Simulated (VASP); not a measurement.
Input of a VASP 6.6.1 run:

INCAR

```
SYSTEM = Tl
PREC = Accurate ; ENCUT = 600
EDIFF = 1E-6 ; ISMEAR = -1
SIGMA = 0.1 ; LREAL = .False.
LASPH = .True. ; NELM = 80
ALGO = Normal ; ISIF = 3
LWAVE = .False. ; LCHARG = .False.
GGA = PE ; IBRION = 2
NSW = 80 ; EDIFFG = -0.02
PSTRESS = 200.0
```

File KPOINTS:

```
Automatic mesh
0
Gamma
  7 7 4
  0 0 0
```

POSCAR

```
Tl
1.0
    3.4300000000      0.0000000000      0.0000000000
   -1.7150000000      2.9704671350      0.0000000000
    0.0000000000      0.0000000000      5.6011900000
Tl
2
Direct
    0.3333333333      0.6666666667      0.2500000000
    0.6666666667      0.3333333333      0.7500000000
```

Potentials or basis: VASP PAW PBE potentials, release 64 (Tl_d).

Launch:

```console
$ cat potpaw_PBE.64/Tl_d/POTCAR > POTCAR
$ mpirun -np 1 vasp_std > vasp.out
```

Q: What does it give for the relaxed volume?

A: 22.81 Å³/atom.

Q: Estimate the band gap on the k mesh.

A: Zero (bands 13 and 14 overlap by 6.61 eV).

Step by step:
| step | energy change (eV) | largest force (eV/Å) | pressure (GPa) | volume (Å³) |
| --- | --- | --- | --- | --- |
| 1 | 0.0000 | 0.0000 | 3.32 | 57.07 |
| 2 | 3.0983 | 0.0000 | 68.04 | 35.88 |
| 3 | 0.6501 | 0.0000 | 18.67 | 46.14 |
| 4 | 0.6957 | 0.0000 | 19.68 | 45.76 |
| 5 | 0.7217 | 0.0000 | 20.19 | 45.55 |
| 6 | 0.7222 | 0.0000 | 20.18 | 45.55 |
| 7 | 0.7222 | 0.0000 | 20.18 | 45.55 |
| 8 | 0.7031 | 0.0000 | 19.77 | 45.70 |
| 9 | 0.7137 | 0.0000 | 20.01 | 45.61 |

Caveat: the cell is relaxed towards a set pressure, so the run minimises the enthalpy, not the energy; the volume moved by over 15 % at a fixed basis, so the end points are rough; spin-orbit coupling is left out, which moves the levels of the heavy elements.

The PBE cell relaxation behind this (2 atoms in its input) took 79 s (wall time) on one MPI rank of Intel Xeon Platinum 8488C (Sapphire Rapids). The host was shared, so the time is rough.
